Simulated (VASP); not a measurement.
A run of VASP 6.6.1 is set up as follows.

INCAR

```
PREC     = Accurate       # precision mode
ENCUT    = 520            # plane-wave cutoff, eV
EDIFF    = 1E-7           # SCF threshold, eV
ISMEAR   = 0              # smearing method
SIGMA    = 0.15           # smearing width, eV
LREAL    = False          # projectors in reciprocal space
LASPH    = True           # aspherical terms in the spheres
NELM     = 100            # most SCF steps
ALGO     = Normal         # electronic algorithm
ISIF     = 2              # what is computed and relaxed
LWAVE    = False          # write WAVECAR
LCHARG   = False          # write CHGCAR
GGA      = PS             # functional
NBANDS   = 14             # bands
```

Contents of KPOINTS:

```
Automatic mesh
0
Gamma
  16 16 16
```

The input POSCAR:

```
TiAl
1.0
    3.0989243580      0.0000000000      0.0000000000
    0.0000000000      3.0989243580      0.0000000000
    0.0000000000      0.0000000000      3.0989243580
Ti Al
1 1
Direct
    0.0000000000      0.0000000000      0.0000000000
    0.5000000000      0.5000000000      0.5000000000
```

Potentials or basis: VASP PAW PBE potentials, release 64 (Ti_sv, Al).

Command:

```sh
$ cat potpaw_PBE.64/Ti_sv/POTCAR potpaw_PBE.64/Al/POTCAR > POTCAR
$ mpirun -np 1 vasp_std > vasp.out
```

(1) What does it give for the band gap on the k mesh?

(2) Predict the pressure.

## Answers

(1) zero (an odd number of electrons rules out a gap without spin polarisation).

(2) 7.4 GPa.

Caveat: the cell stands under pressure; the PAW data sets were made with another functional, which shifts forces and pressure a little.

Run time: the PBEsol single point behind this (2 atoms in its input) took 29 s (wall time) on one MPI rank of Intel Xeon 8481C. The host was shared with other jobs.
